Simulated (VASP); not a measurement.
Input of a VASP 6.6.1 run:

INCAR

```
SYSTEM = BaZrO3
PREC = Accurate
ENCUT = 600
EDIFF = 1E-6
ISMEAR = 0
SIGMA = 0.02
LREAL = .False.
LASPH = .True.
NELM = 120
ALGO = Normal
ISIF = 2
LWAVE = .False.
LCHARG = .False.
GGA = PS
NBANDS = 28
GGA_COMPAT = .False.
```

File KPOINTS:

```
Automatic mesh
0
Gamma
  6 6 6
  0 0 0
```

POSCAR

```
BaZrO3
1.0
    4.0133718488      0.0000000000      0.0000000000
    0.0000000000      4.0133718488      0.0000000000
    0.0000000000      0.0000000000      4.2778328485
Ba O Zr
1 3 1
Direct
    0.0000000000      0.0000000000      0.0000000000
    0.5000000000      0.5000000000      0.0000000000
    0.0000000000      0.5000000000      0.5000000000
    0.5000000000      0.0000000000      0.5000000000
    0.5000000000      0.5000000000      0.5000000000
```

Potentials or basis: VASP PAW PBE potentials, release 64 (Ba_sv, O, Zr_sv).

Launch:

```sh
$ cat potpaw_PBE.64/Ba_sv/POTCAR potpaw_PBE.64/O/POTCAR potpaw_PBE.64/Zr_sv/POTCAR > POTCAR
$ mpirun -np 1 vasp_std > vasp.out
```

(1) What does it give for the band gap on the k mesh?

(2) Predict the pressure.

## Answers

(1) 3.06 eV (least direct gap 3.19 eV).

(2) 13.5 GPa.

Caveat: the stress differs along the axes, from 1 to 20 GPa; the PAW data sets were made with another functional, which shifts forces and pressure a little; spin-orbit coupling is left out, which moves the levels of the heavy elements.

Timing: the PBEsol single point behind this (5 atoms in its input) needed 2 min on one MPI rank of Intel Xeon 8481C. The host was shared, so the time is rough.
